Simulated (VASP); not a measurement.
Rb: relaxation of cell and atoms with PBEsol

The system is Rb.

```
Rb
1.0
     3.96569    0.00000    0.00000
     0.00000    3.96569    0.00000
     0.00000    0.00000    3.96569
Rb
1
Direct
  0.00000 0.00000 0.00000
```

This isn't the form of Rb at room conditions, which is bcc.

```
Program                : VASP 6.6.1
Task                   : relaxation of cell and atoms
Functional             : PBEsol
Potentials or basis    : VASP PAW PBE potentials, release 64 (Rb_sv)
Cutoff                 : 600 eV
k mesh                 : 10 × 10 × 10
Occupations            : fermi-dirac, width 0.05 eV
Spin                   : no spin polarisation
Target pressure        : 2 GPa
Dipole correction      : no
Further INCAR settings : ALGO = Normal; EDIFF = 1e-06; IBRION = 2; EDIFFG = -0.005; NSW = 32; ISIF = 3
```

```
Pressure after relaxing : 2.0 GPa
Band gap on the k mesh  : zero (an odd number of electrons rules out a gap without spin polarisation)
```

Final structure:
```
Rb
1.0
     3.96569    0.00000    0.00000
     0.00000    3.96569    0.00000
     0.00000    0.00000    3.96569
Rb
1
Cartesian
  0.0000 0.0000 0.0000
```

Levels at points of the mesh, in eV from the Fermi level:
```csv
k point,band 1,band 2,band 3,band 4,band 5,band 6,band 7,band 8
"(0.00, 0.00, 0.00)",-29.04,-12.94,-12.94,-12.94,-2.53,2.15,2.15,7.14
"(0.50, 0.00, 0.00)",-29.01,-13.41,-12.90,-12.90,-0.16,0.49,2.92,4.61
"(0.50, 0.50, 0.00)",-28.98,-13.34,-13.34,-12.86,0.21,2.13,3.10,3.10
"(0.50, 0.50, 0.50)",-28.95,-13.27,-13.27,-13.27,1.52,1.52,1.52,4.08
```

Wall time 7.8 s on 1 thread of Intel(R) Xeon(R) 6975P-C (Granite Rapids) (shared host), peak memory 0.18 GiB.

Caveat: the cell is relaxed towards a set pressure, so the run minimises the enthalpy, not the energy; the PAW data sets were made with another functional, which shifts forces and pressure a little.
